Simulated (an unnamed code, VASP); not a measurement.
Hf2N in VASP and in the unnamed code

```
Hf N
1.0
     5.29544    0.00000    0.00000
     0.00000    5.29544    0.00000
     0.00000    0.00000    3.22756
Hf N
4 2
Direct
  0.29545 0.29545 0.00000
  0.70455 0.70455 0.00000
  0.79545 0.20455 0.50000
  0.20455 0.79545 0.50000
  0.00000 0.00000 0.00000
  0.50000 0.50000 0.50000
```

Alike in both runs: functional PBEsol; k mesh 8 × 8 × 12; occupations gaussian, width 0.1 eV; no spin polarisation.

The unnamed code relaxed the structure, and its values are those at the end. VASP's run is a single point on that final structure, the one shown.

|  | VASP | unnamed code |
| --- | --- | --- |
| version | VASP 6.6.1 | unnamed code |
| potentials or method | VASP PAW PBE potentials, release 64 (Hf_pv, N), cutoff 520 eV | scalar-relativistic, plane waves, PAW |
| valence electrons in the cell | 50 | 114 |

|  | VASP | unnamed code | unnamed code less VASP |
| --- | --- | --- | --- |
| gap on the k mesh at the Fermi level (eV) | none | none | - |
| pressure (GPa) | -1.0 | 0.0 | +0.98 |

VASP's potentials were made for PBE, not for PBEsol. A gap of «none» marks a metal or a gap that the smearing closes. The functional is the same, so the differences come from potentials, cutoffs and numerics. VASP's potentials hold 50 valence electrons a cell and the unnamed code's 114, so a difference there can come from the potentials and not from the codes.

Spin-orbit coupling is off throughout.

How long it took:

|  | VASP | unnamed code |
| --- | --- | --- |
| wall time | not given | 227 s |
| run on | 1 core | 1 thread |
| processor | Intel Xeon 6975P-C (Granite Rapids) | Intel Xeon at 2.7 GHz |
| launch command | `mpirun -np 1 vasp_std > vasp.out` | `dft run input.yaml --threads 1 --pin off --max-ram 2560MiB --backend cpu --events-out ev --progress --plain --runs-dir out` |

Each run was timed once on a shared host, so it is rough. The unnamed code's time covers its whole relaxation, of 5 steps. The unnamed code was a development build. These times show the scale of the cost.
